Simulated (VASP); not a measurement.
# Sr3Si (Pmm2) in VASP: single point with PBE

Aim: the single point of Sr3Si with PBE.

Program: VASP 6.6.1. These are calculated values, not measurements. Logs are shortened: lines on timing, memory, paths and dates and some standing lists are left out, and cuts for length are marked.

## (1) The cell of the first run

Symmetry: Pmm2, No. 25, orthorhombic system. The conventional cell has a = 3.608 Å, b = 5.614 Å, c = 6.011 Å, α = 90.00°, β = 90.00°, γ = 90.00°. Within 4.5 Å of Sr (site symmetry mm2) lie 8 Sr at 3.38 to 3.78 Å and 4 Si at 3.44 to 3.57 Å. Sr (site symmetry mm2) has 6 Sr at 2.95 to 3.61 Å and 4 Si at 3.49 Å within 3.9 Å. Within 3.9 Å of Sr (site symmetry mm2) lie 8 Sr at 2.95 to 3.78 Å and 2 Si at 3.09 Å. Within 4.1 Å of Si (site symmetry mm2) lie 10 Sr at 3.09 to 3.57 Å and 2 Si at 3.61 Å.

## (2) Single point, PBE (Mg replaced by Sr, lengths x 1.182, strained)

File INCAR:

```
ALGO     = Normal         # electronic algorithm
EDIFF    = 1E-6           # SCF threshold, eV
ENCUT    = 500            # plane-wave cutoff, eV
GGA      = PE             # functional
GGA_COMPAT= False        
ISIF     = 2              # what is computed and relaxed
ISMEAR   = 0              # smearing method
LASPH    = True           # aspherical terms in the spheres
LCHARG   = True           # write CHGCAR
LELF     = True           # ELF
LREAL    = False          # projectors in reciprocal space
LVHAR    = True         
LWAVE    = False          # write WAVECAR
NBANDS   = 25             # bands
NELM     = 120            # most SCF steps
PREC     = Accurate       # precision mode
SIGMA    = 0.1            # smearing width, eV
```

File KPOINTS:

```
k-points
0
Gamma
  6 4 4
```

File POSCAR:

```
Sr3Si
1.0
    3.6081720272      0.0000000000      0.0000000000
    0.0000000000      5.6138762767      0.0000000000
    0.0000000000      0.0000000000      6.0106828797
Sr Si
3 1
Direct
    0.0000000000      0.0000000000      0.6262602903
    0.0000000000      0.5000000000      0.3115549068
    0.5000000000      0.5000000000      0.9230788291
    0.5000000000      0.0000000000      0.1391059738
```

Potentials or basis: VASP PAW PBE potentials, release 64 (Sr_sv, Si).

Launch:

```bash
$ cat potpaw_PBE.64/Sr_sv/POTCAR potpaw_PBE.64/Si/POTCAR > POTCAR
$ mpirun -np 1 vasp_std > vasp.out
```

OUTCAR:

```text
EDIFF = 1E-6
   ENCUT = 500
   GGA = PE
   ISIF = 2
   ISMEAR = 0
   LASPH = True
   LREAL = False
   NELM = 120
   PREC = Accurate

 ion  position               nearest neighbor table
   1  0.000  0.000  0.626-   2 3.38   2 3.38   4 3.44   4 3.44   4 3.57   4 3.57   3 3.78   3 3.78
                             3 3.78   3 3.78   2 4.95   2 4.95   2 4.95   2 4.95   2 4.98   2 4.98
   2  0.000  0.500  0.312-   3 2.95   3 2.95   1 3.38   1 3.38   4 3.49   4 3.49   4 3.49   4 3.49
                             3 4.09   3 4.09   1 4.95   1 4.95   1 4.95   1 4.95   1 4.98   1 4.98
   3  0.500  0.500  0.923-   2 2.95   2 2.95   4 3.09   4 3.09   1 3.78   1 3.78   1 3.78   1 3.78
                             2 4.09   2 4.09
   4  0.500  0.000  0.139-   3 3.09   3 3.09   1 3.44   1 3.44   2 3.49   2 3.49   2 3.49   2 3.49
                             1 3.57   1 3.57

  LATTYP: Found a simple orthorhombic cell.
 ALAT       =     3.6081720272
 B/A-ratio  =     1.5558782215
 C/A-ratio  =     1.6658526352

  Lattice vectors:

 A1 = (   3.6081720272,   0.0000000000,   0.0000000000)
 A2 = (   0.0000000000,   5.6138762767,   0.0000000000)
 A3 = (   0.0000000000,   0.0000000000,   6.0106828797)

Analysis of symmetry for initial positions (statically):
=====================================================================
 Subroutine PRICEL returns:
 Original cell was already a primitive cell.

 Routine SETGRP: Setting up the symmetry group for a
 simple orthorhombic supercell.

 Subroutine GETGRP returns: Found  4 space group operations
 (whereof  4 operations were pure point group operations)
 out of a pool of  8 trial point group operations.

The static configuration has the point symmetry C_2v.

Analysis of symmetry for dynamics (positions and initial velocities):
=====================================================================
 Subroutine PRICEL returns:
 Original cell was already a primitive cell.

 Routine SETGRP: Setting up the symmetry group for a
 simple orthorhombic supercell.

 Subroutine GETGRP returns: Found  4 space group operations
 (whereof  4 operations were pure point group operations)
 out of a pool of  8 trial point group operations.

The dynamic configuration has the point symmetry C_2v.

 Subroutine INISYM returns: Found  4 space group operations
 (whereof  4 operations are pure point group operations),
 and found     1 'primitive' translations

----------------------------------------------------------------------------------------
[... 86 lines left out ...]
   NGXF,Y,Z  is equivalent  to a cutoff of  25.80, 24.88, 26.55 a.u.
 SYSTEM =  unknown system
   PREC   = accura    normal or accurate (medium, high low for compatibility)
   ISTART =      0    job   : 0-new  1-cont  2-samecut
   ICHARG =      2    charge: 1-file 2-atom 10-const
   ISPIN  =      1    spin polarized calculation?
   LNONCOLLINEAR =      F non collinear calculations
   LSORBIT =      F    spin-orbit coupling
   LASPH  =      T    aspherical Exc in radial PAW
   ENCUT  =  500.0 eV  36.75 Ry    6.06 a.u.   6.58 10.24 10.96*2*pi/ulx,y,z
   NELM   =    120;   NELMIN=  2; NELMDL= -5     # of ELM steps
   EDIFF  = 0.1E-05   stopping-criterion for ELM
   LREAL  =      F    real-space projection
[... 7 lines left out ...]
   TEBEG  =    0.0;   TEEND  =   0.0 temperature during run
   PSTRESS=    0.0 pullay stress
   NELECT =      34.0000    total number of electrons
   NUPDOWN=      -1.0000    fix difference up-down
   EMIN   =  10.00;   EMAX   =-10.00  energy-range for DOS
   EFERMI =   0.00;   METHOD = LEGACY
   ISMEAR =     0;   SIGMA  =   0.10  broadening in eV -4-tet -1-fermi 0-gaus
   EFERMI_NEDOS =   21; number of points for ismear=-14 and -15
   IALGO  =     38    algorithm
   IMIX   =      4    mixing-type and parameters
     AMIX     =   0.40;   BMIX     =  1.00
     AMIX_MAG =   1.60;   BMIX_MAG =  1.00
  volume/ion in A,a.u.               =      30.44       205.40
  Fermi-wavevector in a.u.,A,eV,Ry     =   1.070064  2.022128 15.579180  1.145037
  Thomas-Fermi vector in A             =   2.205763
   LORBIT       =      0    0 simple, 1 ext, 2 COOP (PROOUT), +10 PAW based schemes
   GGA     = PE    functional components
   LHFCALC =     F    Hartree Fock is set to
   AEXX    =    0.0000 exact exchange contribution
   IVDW    =     0    specifies the selected vdW correction
   LEPSILON=     F    determine dielectric tensor
   LRPA    =     F    only Hartree local field effects (RPA)
 non-spin polarized calculation
 Gauss-broadening in eV      SIGMA  =   0.10
  energy-cutoff  :      500.00
  volume of cell :      121.75
 maximum number of plane-waves:      3120
 NGX is ok and might be reduce to    28

 number of electron      33.9999999 magnetization

 Free energy of the ion-electron system (eV)
  ---------------------------------------------------
  ext. energy  EPLUGINS =         0.00000000
  ---------------------------------------------------
  free energy    TOTEN  =        -8.79099511 eV

  energy without entropy =       -8.77075275  energy(sigma->0) =       -8.78087393

 E-fermi :   3.8004     XC(G=0):  -9.0882

 val. band max:        3.7918855117   @ k =   0.1667   0.5000   0.2500
 cond. band min:       3.8152637233   @ k =   0.1667   0.2500   0.0000
 fundamental gap:      0.0233782117
 Fermi energy:         3.8003905500

 k-point     1 :       0.0000    0.0000    0.0000
  band No.  band energies     occupation
      1     -32.3265      2.00000
      2     -32.2212      2.00000
      3     -31.8237      2.00000
      4     -15.0207      2.00000
      5     -14.6930      2.00000
      6     -14.3239      2.00000
[... 661 lines left out ...]
     24       6.6138      0.00000
     25       6.8949      0.00000

 [... further k-points ...]
[... 5 lines left out ...]
  --------------------------------------------------------------------------------------
  -------------------------------------------------------------------------------------
  Total        5.8246434      2.0329184      4.7977460      0.0000000      0.0000000      0.0000000
  in kB       76.6489200     26.7520238     63.1355466      0.0000000      0.0000000      0.0000000
  external PRESSURE =      55.5121634 kB  Pullay stress =       0.0000000 kB

 VOLUME and BASIS-vectors are now :
 -----------------------------------------------------------------------------
  energy-cutoff  :      500.00
  volume of cell :      121.75
      direct lattice vectors                 reciprocal lattice vectors
     3.608172027  0.000000000  0.000000000     0.277148648  0.000000000  0.000000000
     0.000000000  5.613876277  0.000000000     0.000000000  0.178130039  0.000000000
     0.000000000  0.000000000  6.010682880     0.000000000  0.000000000  0.166370447

 POSITION                                       TOTAL-FORCE (eV/Angst)
 -----------------------------------------------------------------------------------
      0.00000      0.00000      3.76425         0.000000      0.000000      0.501248
      0.00000      2.80694      1.87266         0.000000      0.000000      1.100675
      1.80409      2.80694      5.54833         0.000000      0.000000     -1.765276
      1.80409      0.00000      0.83612         0.000000      0.000000      0.163353
 -----------------------------------------------------------------------------------
    total drift:                               -0.000000     -0.000000     -0.000015

  FREE ENERGIE OF THE ION-ELECTRON SYSTEM (eV)
  ---------------------------------------------------
  free  energy   TOTEN  =        -8.7909951054 eV

  energy  without entropy=       -8.7707527470  energy(sigma->0) =       -8.78087393
```

OSZICAR:

```text
N       E                     dE             d eps       ncg     rms          rms(c)
DAV:   1     0.187544646002E+03    0.18754E+03   -0.15985E+04  1800   0.118E+03
DAV:   2     0.531903704741E+01   -0.18223E+03   -0.17713E+03  2169   0.272E+02
DAV:   3    -0.865857310756E+01   -0.13978E+02   -0.13808E+02  3114   0.550E+01
DAV:   4    -0.920778930639E+01   -0.54922E+00   -0.54774E+00  2504   0.103E+01
DAV:   5    -0.922033262149E+01   -0.12543E-01   -0.12540E-01  2691   0.155E+00    0.280E+01
DAV:   6    -0.884044339012E+01    0.37989E+00   -0.12125E+00  2193   0.420E+00    0.180E+01
DAV:   7    -0.881113391799E+01    0.29309E-01   -0.60886E-01  2837   0.360E+00    0.192E+00
DAV:   8    -0.879087062810E+01    0.20263E-01   -0.14837E-01  2349   0.144E+00    0.103E+00
DAV:   9    -0.879091772635E+01   -0.47098E-04   -0.11601E-02  2471   0.506E-01    0.308E-01
DAV:  10    -0.879095870350E+01   -0.40977E-04   -0.11702E-03  2363   0.186E-01    0.129E-01
DAV:  11    -0.879099378548E+01   -0.35082E-04   -0.23866E-04  2910   0.895E-02    0.369E-02
DAV:  12    -0.879099365615E+01    0.12933E-06   -0.34074E-05  2474   0.334E-02    0.137E-02
DAV:  13    -0.879099510721E+01   -0.14511E-05   -0.42030E-06  2108   0.134E-02    0.474E-03
DAV:  14    -0.879099510538E+01    0.18285E-08   -0.52421E-07  1201   0.450E-03
   1 F= -.87909951E+01 E0= -.87808739E+01  d E =-.202424E-01
```

Wall time 2.3 min (1 thread of Intel Xeon (Emerald Rapids), shared host); peak memory 0.27 GiB.

What came out:

```
Free energy            : -8.7910 eV
Pressure               : 5.6 GPa
Largest force          : 1.765 eV/Å
Band gap on the k mesh : zero (bands 17 and 18 overlap by 0.66 eV)
```

Forces in eV/Å, atoms in the order of the input:
```
Sr   0.000  0.000  0.501
Sr   0.000  0.000  1.101
Sr   0.000  0.000 -1.765
Si   0.000  0.000  0.163
```

Stress tensor (GPa, compression positive):
```
7.66 0.00 0.00
0.00 2.68 0.00
0.00 0.00 6.31
```

Caveat: the cell differs from its parent crystal (Mg replaced by Sr, lengths x 1.182, strained); the cell stands under pressure; forces of over 1 eV/Å act on the atoms, so gaps and moduli don't describe the material at rest.

The gap in the log of VASP goes by the Fermi energy; the results here count the filled bands.